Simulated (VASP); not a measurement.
# Sr2AlO: single point with PBE

The system is Sr2AlO.

```
Sr Al O
1.0
     4.80589    0.00000    0.00000
    -2.40294    4.16202    0.00000
     0.00000    0.00000    8.47843
Sr Al O
4 2 2
Cartesian
  0.0000 2.7747 0.0000
  2.4029 1.3873 0.0000
  0.0000 0.0000 4.2392
  0.0000 0.0000 0.0000
  0.0000 2.7747 4.2392
  2.4029 1.3873 4.2392
  0.0000 0.0000 2.0169
  0.0000 0.0000 6.4615
```

The cell was generated, and may not be a known phase.

```
Program                : VASP 6.6.1
Task                   : single point
Functional             : PBE
Potentials or basis    : VASP PAW PBE potentials, release 64 (Sr_sv, Al, O)
Cutoff                 : 520 eV
k mesh                 : 6 × 6 × 2
Occupations            : gaussian, width 0.1 eV
Spin                   : no spin polarisation
Dipole correction      : no
Further INCAR settings : ALGO = Normal; EDIFF = 1e-06; NBANDS = 39
```

```
Pressure               : 27.2 GPa
Largest force          : 2.241 eV/Å
Band gap on the k mesh : zero (bands 29 and 30 overlap by 1.49 eV)
```

Forces in eV/Å, atoms in the order of the input:
```
Sr   0.000  0.000  0.000
Sr   0.000  0.000  0.000
Sr   0.000  0.000  0.000
Sr   0.000  0.000  0.000
Al   0.000  0.000  0.000
Al   0.000  0.000  0.000
O    0.000  0.000  2.241
O    0.000  0.000 -2.241
```

Stress tensor (GPa, compression positive):
```
31.15  0.00  0.00
 0.00 31.15  0.00
 0.00  0.00 19.22
```

Levels at points of the mesh, in eV from the Fermi level:
```
           k point  band 25  band 26  band 27  band 28  band 29  band 30  band 31  band 32  band 33  band 34
(0.00, 0.00, 0.00)    -1.69    -1.69    -1.24    -1.21    -0.10     0.42     0.66     0.69     0.69     3.04
(0.50, 0.00, 0.00)    -2.54    -1.81    -0.18    -0.04     0.37     0.40     0.56     0.95     1.00     1.58
(0.00, 0.00, 0.50)    -1.97    -1.71    -1.71    -1.43    -0.62     0.49     0.79     0.79     2.22     2.64
(0.50, 0.00, 0.50)    -2.41    -1.80    -1.43    -0.08     0.51     0.54     0.67     0.82     0.98     1.07
```

Wall time 55 s on 1 thread of Intel(R) Xeon(R) 6975P-C (Granite Rapids), on a shared host, peak memory 0.31 GiB.

Caveat: the k points lie up to 0.37 Å⁻¹ apart, too coarse for converged energies and pressures of a metal; forces of over 1 eV/Å act on the atoms, so gaps and moduli don't describe the material at rest.
